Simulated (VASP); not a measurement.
# Hf (P2/m) in VASP: single point with PBEsol

Aim: the single point of Hf with PBEsol.

All numbers are computed with VASP 6.6.1; they aren't measurements. Logs are shortened: lines on timing, memory, paths and dates and some standing lists are left out, and cuts for length are marked.

## 1. The cell of the first run

It takes space group P2/m (No. 10, monoclinic). The conventional cell has a = 6.340 Å, b = 3.677 Å, c = 6.358 Å, α = 90.00°, β = 90.06°, γ = 90.00°. Within 4.8 Å of Hf (site symmetry 2/m) lie 2 Hf at 3.68 Å.

## 2. Single point, PBEsol

The input, INCAR:

```
PREC = Accurate ; ENCUT = 500
EDIFF = 1E-6 ; ISMEAR = 1
SIGMA = 0.1 ; LREAL = F
LASPH = T ; NELM = 120
ALGO = Normal ; ISIF = 2
LWAVE = F ; LCHARG = T
GGA = PS ; LELF = T
LVHAR = T ; NBANDS = 11
GGA_COMPAT = F
```

The input, KPOINTS:

```
regular mesh
0
Gamma
  3 5 3
```

The input, POSCAR:

```
Hf
1.0
    6.3399190000      0.0000000000      0.0000000000
    0.0000000000      3.6774530000      0.0000000000
   -0.0068280000      0.0000000000      6.3575930000
Hf
1
Direct
    0.0000000000      0.5000000000      0.5000000000
```

Potentials or basis: VASP PAW PBE potentials, release 64 (Hf_pv).

On the command line:

```sh
$ cat potpaw_PBE.64/Hf_pv/POTCAR > POTCAR
$ mpirun -np 1 vasp_std > vasp.out
```

OUTCAR:

```text
PREC = Accurate
   ENCUT = 500
   EDIFF = 1E-6
   ISMEAR = 1
   LREAL = F
   LASPH = T
   NELM = 120
   ISIF = 2
   GGA = PS

 ion  position               nearest neighbor table
   1  0.000  0.500  0.500-

  LATTYP: Found a simple monoclinic cell.
 ALAT       =     6.3399190000
 B/A-ratio  =     0.5800473161
 C/A-ratio  =     1.0027883111
 COS(beta)  =    -0.0010739907

  Lattice vectors:

 A1 = (   6.3399190000,   0.0000000000,   0.0000000000)
 A2 = (   0.0000000000,   3.6774530000,   0.0000000000)
 A3 = (  -0.0068280000,   0.0000000000,   6.3575930000)

Analysis of symmetry for initial positions (statically):
=====================================================================
 Subroutine PRICEL returns:
 Original cell was already a primitive cell.

 Routine SETGRP: Setting up the symmetry group for a
 simple monoclinic supercell.

 Subroutine GETGRP returns: Found  4 space group operations
 (whereof  4 operations were pure point group operations)
 out of a pool of  4 trial point group operations.

The static configuration has the point symmetry C_2h.

Analysis of symmetry for dynamics (positions and initial velocities):
=====================================================================
 Subroutine PRICEL returns:
 Original cell was already a primitive cell.

 Routine SETGRP: Setting up the symmetry group for a
 simple monoclinic supercell.

 Subroutine GETGRP returns: Found  4 space group operations
 (whereof  4 operations were pure point group operations)
 out of a pool of  4 trial point group operations.

The dynamic configuration has the point symmetry C_2h.

 Subroutine INISYM returns: Found  4 space group operations
 (whereof  4 operations are pure point group operations),
 and found     1 'primitive' translations

----------------------------------------------------------------------------------------

                                     Primitive cell

  volume of cell :     148.2257

  direct lattice vectors                    reciprocal lattice vectors
     6.339919000  0.000000000  0.000000000     0.157730722  0.000000000  0.000169401
     0.000000000  3.677453000  0.000000000     0.000000000  0.271927337  0.000000000
    -0.006828000  0.000000000  6.357593000     0.000000000  0.000000000  0.157292233

  length of vectors
     6.339919000  3.677453000  6.357596667     0.157730813  0.271927337  0.157292233

  position of ions in fractional coordinates (direct lattice)
     0.000000000  0.500000000  0.500000000

  ion indices of the primitive-cell ions
   primitive index   ion index
                 1           1

----------------------------------------------------------------------------------------

 KPOINTS: regular mesh

Automatic generation of k-mesh.
 Grid dimensions read from file:
 generate k-points for:    3    5    3

 Generating k-lattice:

  Cartesian coordinates                     Fractional coordinates (reciprocal lattice)
     0.052576907  0.000000000  0.000056467     0.333333333  0.000000000  0.000000000
     0.000000000  0.054385467  0.000000000     0.000000000  0.200000000  0.000000000
     0.000000000  0.000000000  0.052430744     0.000000000  0.000000000  0.333333333

  Length of vectors
     0.052576938  0.054385467  0.052430744

  Shift w.r.t. Gamma in fractional coordinates (k-lattice)
     0.000000000  0.000000000  0.000000000

 Subroutine IBZKPT returns following result:
 ===========================================

 Found     15 irreducible k-points:

 Following reciprocal coordinates:
            Coordinates               Weight
  0.000000  0.000000  0.000000      1.000000
  0.333333  0.000000 -0.000000      2.000000
  0.000000  0.200000  0.000000      2.000000
  0.333333  0.200000 -0.000000      4.000000
  0.000000  0.400000  0.000000      2.000000
  0.333333  0.400000 -0.000000      4.000000
  0.000000  0.000000  0.333333      2.000000
  0.333333  0.000000  0.333333      2.000000
 -0.333333  0.000000  0.333333      2.000000
  0.000000  0.200000  0.333333      4.000000
  0.333333  0.200000  0.333333      4.000000
 -0.333333  0.200000  0.333333      4.000000
  0.000000  0.400000  0.333333      4.000000
  0.333333  0.400000  0.333333      4.000000
 -0.333333  0.400000  0.333333      4.000000
   k-points           NKPTS =     15   k-points in BZ     NKDIM =     15   number of bands    NBANDS=     11
   number of dos      NEDOS =    301   number of ions     NIONS =      1
   total plane-waves  NPLWV =  64512
   dimension x,y,z NGX =    48 NGY =   28 NGZ =   48
   dimension x,y,z NGXF=    96 NGYF=   56 NGZF=   96
   ions per type =               1
   NGX,Y,Z   is equivalent  to a cutoff of  12.59, 12.66, 12.55 a.u.
   NGXF,Y,Z  is equivalent  to a cutoff of  25.17, 25.32, 25.10 a.u.
 SYSTEM =  unknown system
   PREC   = accura    normal or accurate (medium, high low for compatibility)
   ISTART =      0    job   : 0-new  1-cont  2-samecut
   ICHARG =      2    charge: 1-file 2-atom 10-const
   ISPIN  =      1    spin polarized calculation?
   LNONCOLLINEAR =      F non collinear calculations
   LSORBIT =      F    spin-orbit coupling
   LASPH  =      T    aspherical Exc in radial PAW
   ENCUT  =  500.0 eV  36.75 Ry    6.06 a.u.  11.56  6.70 11.59*2*pi/ulx,y,z
   NELM   =    120;   NELMIN=  2; NELMDL= -5     # of ELM steps
   EDIFF  = 0.1E-05   stopping-criterion for ELM
   LREAL  =      F    real-space projection
   EDIFFG = 0.1E-04   stopping-criterion for IOM
   NSW    =      0    number of steps for IOM
   IBRION =     -1    ionic relax: 0-MD 1-quasi-New 2-CG
   NFREE  =      0    steps in history (QN), initial steepest desc. (CG)
   ISIF   =      2    stress and relaxation
   ISYM   =      2    0-nonsym 1-usesym 2-fastsym
   POTIM  = 0.5000    time-step for ionic-motion
   TEBEG  =    0.0;   TEEND  =   0.0 temperature during run
   PSTRESS=    0.0 pullay stress
   NELECT =      10.0000    total number of electrons
   NUPDOWN=      -1.0000    fix difference up-down
   EMIN   =  10.00;   EMAX   =-10.00  energy-range for DOS
   EFERMI =   0.00;   METHOD = LEGACY
   ISMEAR =     1;   SIGMA  =   0.10  broadening in eV -4-tet -1-fermi 0-gaus
   EFERMI_NEDOS =   21; number of points for ismear=-14 and -15
   IALGO  =     38    algorithm
   IMIX   =      4    mixing-type and parameters
     AMIX     =   0.40;   BMIX     =  1.00
     AMIX_MAG =   1.60;   BMIX_MAG =  1.00
  volume/ion in A,a.u.               =     148.23      1000.28
  Fermi-wavevector in a.u.,A,eV,Ry     =   0.666449  1.259406  6.043087  0.444154
  Thomas-Fermi vector in A             =   1.740754
   LORBIT       =      0    0 simple, 1 ext, 2 COOP (PROOUT), +10 PAW based schemes
   GGA     = PS    functional components
   LHFCALC =     F    Hartree Fock is set to
   AEXX    =    0.0000 exact exchange contribution
   IVDW    =     0    specifies the selected vdW correction
   LEPSILON=     F    determine dielectric tensor
   LRPA    =     F    only Hartree local field effects (RPA)
 non-spin polarized calculation
 Methfessel and Paxton  Order N= 1 SIGMA  =   0.10
  energy-cutoff  :      500.00
  volume of cell :      148.23
 maximum number of plane-waves:      3809
 NGX is ok and might be reduce to    48
   NGX = 23   NGY = 13   NGZ = 23

 number of electron      10.0000000 magnetization

 number of electron       9.9999997 magnetization

 Free energy of the ion-electron system (eV)
  ---------------------------------------------------
  ext. energy  EPLUGINS =         0.00000000
  ---------------------------------------------------
  free energy    TOTEN  =        -4.36416861 eV

  energy without entropy =       -4.37577554  energy(sigma->0) =       -4.36803759

 E-fermi :  -1.8029     XC(G=0):  -4.2471

 val. band max:       -1.8469464220   @ k =   0.0000   0.0000   0.0000
 cond. band min:      -1.7379855417   @ k =   0.3333   0.0000  -0.0000
 fundamental gap:      0.1089608804
 Fermi energy:        -1.8029326051

 k-point     1 :       0.0000    0.0000    0.0000
  band No.  band energies     occupation
      1     -34.6863      2.00000
      2     -34.6862      2.00000
      3     -33.9546      2.00000
      4      -4.9928      2.00000
      5      -2.0316      2.00570
      6      -1.8469      1.67094
      7      -1.5991     -0.01409
      8      -0.2440     -0.00000
      9      -0.2438     -0.00000
     10       0.0876     -0.00000
     11       0.1011     -0.00000

 k-point     2 :       0.3333    0.0000   -0.0000
  band No.  band energies     occupation
      1     -34.6863      2.00000
      2     -34.6862      2.00000
      3     -33.9546      2.00000
      4      -4.8963      2.00000
      5      -1.9710      2.03880
      6      -1.7380      0.11804
      7      -1.6540     -0.05625
      8      -0.9276     -0.00000
      9      -0.2522     -0.00000
     10      -0.2434     -0.00000
     11       0.2433      0.00000

 k-point     3 :       0.0000    0.2000    0.0000
  band No.  band energies     occupation
      1     -34.6841      2.00000
      2     -34.6839      2.00000
      3     -33.9816      2.00000
      4      -4.3730      2.00000
      5      -1.7012     -0.05374
      6      -1.6665     -0.06600
      7      -1.4913     -0.00010
      8      -1.1979     -0.00000
      9      -1.1954     -0.00000
     10       1.1705      0.00000
     11       1.1827      0.00000
[... 141 lines left out ...]
 k-point    14 :       0.3333    0.4000    0.3333
  band No.  band energies     occupation
      1     -34.6805      2.00000
      2     -34.6804      2.00000
      3     -34.0250      2.00000
      4      -2.6952      2.00000
      5      -1.9530      2.05526
      6      -1.9502      2.05767
      7      -1.3692     -0.00000
      8      -1.3147     -0.00000
      9      -0.8654     -0.00000
     10       1.3455      0.00000
     11       1.4334      0.00000

 k-point    15 :      -0.3333    0.4000    0.3333
  band No.  band energies     occupation
      1     -34.6805      2.00000
      2     -34.6804      2.00000
      3     -34.0250      2.00000
      4      -2.6953      2.00000
      5      -1.9529      2.05535
      6      -1.9503      2.05764
      7      -1.3692     -0.00000
      8      -1.3147     -0.00000
      9      -0.8654     -0.00000
     10       1.3452      0.00000
     11       1.4349      0.00000

------------------------ aborting loop because EDIFF is reached ----------------------------------------

  FORCE on cell =-STRESS in cart. coord.  units (eV):
  Direction    XX          YY          ZZ          XY          YZ          ZX
  --------------------------------------------------------------------------------------
  -------------------------------------------------------------------------------------
  Total       -0.2042140     -6.0157376     -0.1983180      0.0000000      0.0000000      0.0001790
  in kB       -2.2073570    -65.0243329     -2.1436272      0.0000000      0.0000000      0.0019353
  external PRESSURE =     -23.1251057 kB  Pullay stress =       0.0000000 kB

 VOLUME and BASIS-vectors are now :
 -----------------------------------------------------------------------------
  energy-cutoff  :      500.00
  volume of cell :      148.23
      direct lattice vectors                 reciprocal lattice vectors
     6.339919000  0.000000000  0.000000000     0.157730722  0.000000000  0.000169401
     0.000000000  3.677453000  0.000000000     0.000000000  0.271927337  0.000000000
    -0.006828000  0.000000000  6.357593000     0.000000000  0.000000000  0.157292233

 POSITION                                       TOTAL-FORCE (eV/Angst)
 -----------------------------------------------------------------------------------
     -0.00341      1.83873      3.17880         0.000000      0.000000      0.000000
 -----------------------------------------------------------------------------------
    total drift:                                0.000000      0.000000      0.000000

  FREE ENERGIE OF THE ION-ELECTRON SYSTEM (eV)
  ---------------------------------------------------
  free  energy   TOTEN  =        -4.3641686116 eV

  energy  without entropy=       -4.3757755366  energy(sigma->0) =       -4.36803759
```

Wall time 45 s (1 thread of Intel Xeon 8259CL, shared host); peak memory 0.23 GiB.

Results:

```yaml
Free_energy: -4.3642 eV
Pressure: -2.3 GPa
Band_gap_on_the_k_mesh: zero (bands 5 and 6 overlap by 0.32 eV)
```

Stress tensor (GPa, compression positive):
```
-0.22  0.00  0.00
 0.00 -6.50  0.00
 0.00  0.00 -0.21
```

Levels at points of the mesh, in eV from the Fermi level:
| k point | band 1 | band 2 | band 3 | band 4 | band 5 | band 6 | band 7 | band 8 | band 9 | band 10 |
| --- | --- | --- | --- | --- | --- | --- | --- | --- | --- | --- |
| (0.00, 0.00, 0.00) | -32.88 | -32.88 | -32.15 | -3.19 | -0.23 | -0.04 | 0.20 | 1.56 | 1.56 | 1.89 |

Caveat: the stress differs along the axes, from -7 to -0 GPa; the PAW data sets were made with another functional, which shifts forces and pressure a little; spin-orbit coupling is left out, which moves the levels of the heavy elements.

The gap in the log of VASP goes by the Fermi energy; the results here count the filled bands.